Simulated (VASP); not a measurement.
# GaSb (Imm2) in VASP: single point with PBE

Aim: the single point of GaSb with PBE.

All numbers are computed with VASP 6.6.1; they aren't measurements. Logs are shortened: lines on timing, memory, paths and dates and some standing lists are left out, and cuts for length are marked.

## 1. The cell of the first run

The structure is orthorhombic, space group Imm2 (No. 44). Conventional cell: a = 4.394 Å, b = 4.394 Å, c = 6.214 Å, α = 90.00°, β = 90.00°, γ = 90.00°. Within 3.5 Å of Ga (site symmetry mm2) lie 4 Sb at 2.66 to 2.72 Å. Sb (site symmetry mm2) has 4 Ga at 2.66 to 2.72 Å within 3.5 Å.

## 2. Single point, PBE (all Sb atoms moved +0.050 Å, as atom 2 along Cartesian [1 0 0])

The input, INCAR:

```
ALGO = Normal
EDIFF = 1E-7
ENCUT = 520
GGA = PE
ISIF = 2
ISMEAR = 0
LASPH = T
LCHARG = T
LELF = T
LREAL = F
LVHAR = T
LWAVE = F
NBANDS = 16
NELM = 100
PREC = Accurate
SIGMA = 0.15
```

The input, KPOINTS:

```
k-points
0
Gamma
  16 16 16
```

The input, POSCAR:

```
GaSb
1.0
    0.0000000000      3.1069206316      3.1069206316
    3.1069206316      0.0000000000      3.1069206316
    3.1069206316      3.1069206316      0.0000000000
Ga Sb
1 1
Direct
    0.0000000000      0.0000000000      0.0000000000
    0.7419534475      0.7580465525      0.7580465525
```

Potentials or basis: VASP PAW PBE potentials, release 64 (Ga_d, Sb).

The run is started by

```bash
> cat potpaw_PBE.64/Ga_d/POTCAR potpaw_PBE.64/Sb/POTCAR > POTCAR
> mpirun -np 1 vasp_std > vasp.out
```

OUTCAR:

```text
EDIFF = 1E-7
   ENCUT = 520
   GGA = PE
   ISIF = 2
   ISMEAR = 0
   LASPH = T
   LREAL = F
   NELM = 100
   PREC = Accurate

 ion  position               nearest neighbor table
   1  0.000  0.000  0.000-   2 2.66   2 2.66   2 2.72   2 2.72
   2  0.742  0.758  0.758-   1 2.66   1 2.66   1 2.72   1 2.72

  LATTYP: Found a face centered cubic cell.
 ALAT       =     6.2138412632

  Lattice vectors:

 A1 = (   0.0000000000,   3.1069206316,   3.1069206316)
 A2 = (   3.1069206316,   0.0000000000,   3.1069206316)
 A3 = (   3.1069206316,   3.1069206316,   0.0000000000)

Analysis of symmetry for initial positions (statically):
=====================================================================
 Subroutine PRICEL returns:
 Original cell was already a primitive cell.

 Routine SETGRP: Setting up the symmetry group for a
 face centered cubic supercell.

 Subroutine GETGRP returns: Found  4 space group operations
 (whereof  4 operations were pure point group operations)
 out of a pool of 48 trial point group operations.

The static configuration has the point symmetry C_2v.

Analysis of symmetry for dynamics (positions and initial velocities):
=====================================================================
 Subroutine PRICEL returns:
 Original cell was already a primitive cell.

 Routine SETGRP: Setting up the symmetry group for a
 face centered cubic supercell.

 Subroutine GETGRP returns: Found  4 space group operations
 (whereof  4 operations were pure point group operations)
 out of a pool of 48 trial point group operations.

The dynamic configuration has the point symmetry C_2v.

 Subroutine INISYM returns: Found  4 space group operations
 (whereof  4 operations are pure point group operations),
 and found     1 'primitive' translations

----------------------------------------------------------------------------------------

                                     Primitive cell

  volume of cell :      59.9819

  direct lattice vectors                    reciprocal lattice vectors
     0.000000000  3.106920632  3.106920632    -0.160931050  0.160931050  0.160931050
     3.106920632  0.000000000  3.106920632     0.160931050 -0.160931050  0.160931050
     3.106920632  3.106920632  0.000000000     0.160931050  0.160931050 -0.160931050

  length of vectors
     4.393849294  4.393849294  4.393849294     0.278740755  0.278740755  0.278740755

  position of ions in fractional coordinates (direct lattice)
     0.000000000  0.000000000  0.000000000
     0.741953448  0.758046552  0.758046552

  ion indices of the primitive-cell ions
   primitive index   ion index
                 1           1
                 2           2

----------------------------------------------------------------------------------------

 KPOINTS: k-points

Automatic generation of k-mesh.
 Grid dimensions read from file:
 generate k-points for:   16   16   16

 Generating k-lattice:

  Cartesian coordinates                     Fractional coordinates (reciprocal lattice)
    -0.010058191  0.010058191  0.010058191     0.062500000  0.000000000  0.000000000
     0.010058191 -0.010058191  0.010058191     0.000000000  0.062500000  0.000000000
     0.010058191  0.010058191 -0.010058191     0.000000000  0.000000000  0.062500000

  Length of vectors
     0.017421297  0.017421297  0.017421297

  Shift w.r.t. Gamma in fractional coordinates (k-lattice)
     0.000000000  0.000000000  0.000000000

 Subroutine IBZKPT returns following result:
 ===========================================

 Found    621 irreducible k-points:

 Following reciprocal coordinates:
            Coordinates               Weight
  0.000000  0.000000  0.000000      1.000000
  0.062500  0.000000  0.000000      4.000000
  0.000000  0.062500  0.000000      4.000000
  0.125000  0.000000  0.000000      4.000000
  0.000000  0.125000  0.000000      4.000000
  0.187500  0.000000  0.000000      4.000000
[... 16 lines left out ...]
  0.062500 -0.062500 -0.062500      4.000000
  0.187500  0.062500  0.000000      8.000000
 [... further k-points ...]
   k-points           NKPTS =    621   k-points in BZ     NKDIM =    621   number of bands    NBANDS=     16
   number of dos      NEDOS =    301   number of ions     NIONS =      2
   total plane-waves  NPLWV =  46656
   dimension x,y,z NGX =    36 NGY =   36 NGZ =   36
   dimension x,y,z NGXF=    72 NGYF=   72 NGZF=   72
   ions per type =               1   1
   NGX,Y,Z   is equivalent  to a cutoff of  13.62, 13.62, 13.62 a.u.
   NGXF,Y,Z  is equivalent  to a cutoff of  27.24, 27.24, 27.24 a.u.
 SYSTEM =  unknown system
   PREC   = accura    normal or accurate (medium, high low for compatibility)
   ISTART =      0    job   : 0-new  1-cont  2-samecut
   ICHARG =      2    charge: 1-file 2-atom 10-const
   ISPIN  =      1    spin polarized calculation?
   LNONCOLLINEAR =      F non collinear calculations
   LSORBIT =      F    spin-orbit coupling
   LASPH  =      T    aspherical Exc in radial PAW
   ENCUT  =  520.0 eV  38.22 Ry    6.18 a.u.   8.17  8.17  8.17*2*pi/ulx,y,z
   NELM   =    100;   NELMIN=  2; NELMDL= -5     # of ELM steps
   EDIFF  = 0.1E-06   stopping-criterion for ELM
   LREAL  =      F    real-space projection
   EDIFFG = 0.1E-05   stopping-criterion for IOM
   NSW    =      0    number of steps for IOM
   IBRION =     -1    ionic relax: 0-MD 1-quasi-New 2-CG
   NFREE  =      0    steps in history (QN), initial steepest desc. (CG)
   ISIF   =      2    stress and relaxation
   ISYM   =      2    0-nonsym 1-usesym 2-fastsym
   POTIM  = 0.5000    time-step for ionic-motion
   TEBEG  =    0.0;   TEEND  =   0.0 temperature during run
   PSTRESS=    0.0 pullay stress
   NELECT =      18.0000    total number of electrons
   NUPDOWN=      -1.0000    fix difference up-down
   EMIN   =  10.00;   EMAX   =-10.00  energy-range for DOS
   EFERMI =   0.00;   METHOD = LEGACY
   ISMEAR =     0;   SIGMA  =   0.15  broadening in eV -4-tet -1-fermi 0-gaus
   EFERMI_NEDOS =   21; number of points for ismear=-14 and -15
   IALGO  =     38    algorithm
   IMIX   =      4    mixing-type and parameters
     AMIX     =   0.40;   BMIX     =  1.00
     AMIX_MAG =   1.60;   BMIX_MAG =  1.00
  volume/ion in A,a.u.               =      29.99       202.39
  Fermi-wavevector in a.u.,A,eV,Ry     =   1.096038  2.071211 16.344661  1.201299
  Thomas-Fermi vector in A             =   2.232372
   LORBIT       =      0    0 simple, 1 ext, 2 COOP (PROOUT), +10 PAW based schemes
   GGA     = PE    functional components
   LHFCALC =     F    Hartree Fock is set to
   AEXX    =    0.0000 exact exchange contribution
   IVDW    =     0    specifies the selected vdW correction
   LEPSILON=     F    determine dielectric tensor
   LRPA    =     F    only Hartree local field effects (RPA)
 non-spin polarized calculation
 Gauss-broadening in eV      SIGMA  =   0.15
  energy-cutoff  :      520.00
  volume of cell :       59.98
 maximum number of plane-waves:      1639
 NGX is ok and might be reduce to    36
   NGX = 17   NGY = 17   NGZ = 17

 number of electron      17.9999991 magnetization

 Free energy of the ion-electron system (eV)
  ---------------------------------------------------
  ext. energy  EPLUGINS =         0.00000000
  ---------------------------------------------------
  free energy    TOTEN  =        -7.36466435 eV

  energy without entropy =       -7.36436745  energy(sigma->0) =       -7.36451590

 E-fermi :   4.5654     XC(G=0):  -8.8878

 val. band max:        4.5446251427   @ k =   0.0000   0.0000   0.0000
 cond. band min:       4.6485094458   @ k =   0.0000   0.5000   0.0000
 fundamental gap:      0.1038843032
 Fermi energy:         4.5654109250

 k-point     1 :       0.0000    0.0000    0.0000
  band No.  band energies     occupation
      1     -10.5501      2.00000
      2     -10.5478      2.00000
      3     -10.5441      2.00000
      4     -10.5041      2.00000
      5     -10.5040      2.00000
      6      -6.7596      2.00000
[... 8 lines left out ...]
     15      12.9067      0.00000
     16      12.9096      0.00000

 k-point     2 :       0.0625    0.0000    0.0000
  band No.  band energies     occupation
      1     -10.5508      2.00000
      2     -10.5475      2.00000
      3     -10.5437      2.00000
      4     -10.5042      2.00000
      5     -10.5041      2.00000
      6      -6.7212      2.00000
[... 8 lines left out ...]
     15      12.5661      0.00000
     16      12.5827      0.00000

 k-point     3 :       0.0000    0.0625    0.0000
  band No.  band energies     occupation
      1     -10.5497      2.00000
      2     -10.5481      2.00000
      3     -10.5443      2.00000
      4     -10.5042      2.00000
      5     -10.5041      2.00000
      6      -6.7220      2.00000
[... 8 lines left out ...]
     15      12.5880      0.00000
     16      12.5975      0.00000

 k-point     4 :       0.1250    0.0000    0.0000
  band No.  band energies     occupation
      1     -10.5531      2.00000
      2     -10.5463      2.00000
      3     -10.5426      2.00000
      4     -10.5043      2.00000
      5     -10.5042      2.00000
      6      -6.6072      2.00000
[... 8 lines left out ...]
     15      12.1428      0.00000
     16      12.1514      0.00000

 k-point     5 :       0.0000    0.1250    0.0000
  band No.  band energies     occupation
      1     -10.5498      2.00000
      2     -10.5486      2.00000
      3     -10.5441      2.00000
      4     -10.5042      2.00000
      5     -10.5042      2.00000
      6      -6.6106      2.00000
[... 8 lines left out ...]
     15      12.1823      0.00000
     16      12.1829      0.00000

 k-point     6 :       0.1875    0.0000    0.0000
  band No.  band energies     occupation
      1     -10.5566      2.00000
      2     -10.5446      2.00000
      3     -10.5410      2.00000
      4     -10.5045      2.00000
      5     -10.5043      2.00000
      6      -6.4218      2.00000
[... 8 lines left out ...]
     15      11.8953      0.00000
     16      11.9076      0.00000

 k-point     7 :       0.0000    0.1875    0.0000
  band No.  band energies     occupation
      1     -10.5533      2.00000
      2     -10.5469      2.00000
      3     -10.5429      2.00000
      4     -10.5043      2.00000
      5     -10.5043      2.00000
      6      -6.4300      2.00000
[... 8 lines left out ...]
     15      11.9391      0.00000
     16      11.9672      0.00000

 k-point     8 :       0.2500    0.0000    0.0000
  band No.  band energies     occupation
      1     -10.5607      2.00000
      2     -10.5425      2.00000
      3     -10.5392      2.00000
      4     -10.5045      2.00000
      5     -10.5044      2.00000
      6      -6.1737      2.00000
[... 8 lines left out ...]
     15      11.8944      0.00000
     16      11.9409      0.00000

 k-point     9 :       0.0000    0.2500    0.0000
  band No.  band energies     occupation
      1     -10.5576      2.00000
      2     -10.5451      2.00000
      3     -10.5415      2.00000
      4     -10.5043      2.00000
      5     -10.5042      2.00000
      6      -6.1895      2.00000
[... 8 lines left out ...]
     15      11.9576      0.00000
     16      12.0116      0.00000
[... 172 lines left out ...]
 k-point    19 :       0.0000    0.0625    0.0625
  band No.  band energies     occupation
      1     -10.5494      2.00000
      2     -10.5493      2.00000
      3     -10.5433      2.00000
      4     -10.5044      2.00000
      5     -10.5039      2.00000
      6      -6.7089      2.00000
[... 8 lines left out ...]
     15      12.1479      0.00000
     16      12.9559      0.00000

 k-point    20 :       0.1250    0.0625    0.0000
  band No.  band energies     occupation
      1     -10.5532      2.00000
      2     -10.5457      2.00000
      3     -10.5431      2.00000
      4     -10.5047      2.00000
      5     -10.5039      2.00000
      6      -6.6197      2.00000
[... 8 lines left out ...]
     15      11.6713      0.00000
     16      12.7098      0.00000

 k-point    21 :       0.0000    0.1250    0.0625
  band No.  band energies     occupation
      1     -10.5513      2.00000
      2     -10.5482      2.00000
      3     -10.5426      2.00000
      4     -10.5047      2.00000
      5     -10.5038      2.00000
      6      -6.6214      2.00000
[... 8 lines left out ...]
     15      11.6858      0.00000
     16      12.7377      0.00000

 k-point    22 :       0.0625    0.0000    0.1250
  band No.  band energies     occupation
      1     -10.5514      2.00000
      2     -10.5467      2.00000
      3     -10.5442      2.00000
      4     -10.5046      2.00000
      5     -10.5038      2.00000
      6      -6.6222      2.00000
[... 8 lines left out ...]
     15      11.6924      0.00000
     16      12.7445      0.00000

 k-point    23 :       0.0625   -0.0625   -0.0625
  band No.  band energies     occupation
      1     -10.5520      2.00000
      2     -10.5478      2.00000
      3     -10.5422      2.00000
      4     -10.5047      2.00000
      5     -10.5038      2.00000
      6      -6.6206      2.00000
[... 8 lines left out ...]
     15      11.6873      0.00000
     16      12.7114      0.00000

 k-point    24 :       0.1875    0.0625    0.0000
  band No.  band energies     occupation
      1     -10.5565      2.00000
      2     -10.5440      2.00000
      3     -10.5414      2.00000
      4     -10.5050      2.00000
      5     -10.5039      2.00000
      6      -6.4575      2.00000
[... 8 lines left out ...]
     15      11.5923      0.00000
     16      12.4171      0.00000

 [... further k-points ...]

------------------------ aborting loop because EDIFF is reached ----------------------------------------

  FORCE on cell =-STRESS in cart. coord.  units (eV):
  Direction    XX          YY          ZZ          XY          YZ          ZX
  --------------------------------------------------------------------------------------
  -------------------------------------------------------------------------------------
  Total        0.0293952      0.0481026      0.0481026      0.0000000      0.3096930      0.0000000
  in kB        0.7851762      1.2848680      1.2848680      0.0000000      8.2722095      0.0000000
  external PRESSURE =       1.1183040 kB  Pullay stress =       0.0000000 kB

 VOLUME and BASIS-vectors are now :
 -----------------------------------------------------------------------------
  energy-cutoff  :      520.00
  volume of cell :       59.98
      direct lattice vectors                 reciprocal lattice vectors
     0.000000000  3.106920632  3.106920632    -0.160931050  0.160931050  0.160931050
     3.106920632  0.000000000  3.106920632     0.160931050 -0.160931050  0.160931050
     3.106920632  3.106920632  0.000000000     0.160931050  0.160931050 -0.160931050

 POSITION                                       TOTAL-FORCE (eV/Angst)
 -----------------------------------------------------------------------------------
      0.00000      0.00000      0.00000         0.362046      0.000000      0.000000
      4.71038      4.66038      4.66038        -0.362046      0.000000      0.000000
 -----------------------------------------------------------------------------------
    total drift:                                0.000091     -0.000001     -0.000001

  FREE ENERGIE OF THE ION-ELECTRON SYSTEM (eV)
  ---------------------------------------------------
  free  energy   TOTEN  =        -7.3646643453 eV

  energy  without entropy=       -7.3643674492  energy(sigma->0) =       -7.36451590
```

It took 7.9 min on 1 thread of Intel Xeon Platinum 8259CL at 2.50GHz (Skylake/Cascade Lake), shared host; peak memory 0.7 GiB.

Results:

- Free energy: -7.3647 eV
- Pressure: 0.1 GPa
- Largest force: 0.362 eV/Å

Forces in eV/Å, atoms in the order of the input:
```
Ga   0.362  0.000  0.000
Sb  -0.362  0.000  0.000
```

Caveat: the cell differs from its parent crystal (all Sb atoms moved +0.050 Å, as atom 2 along Cartesian [1 0 0]); spin-orbit coupling is left out, which moves the levels of the heavy elements.
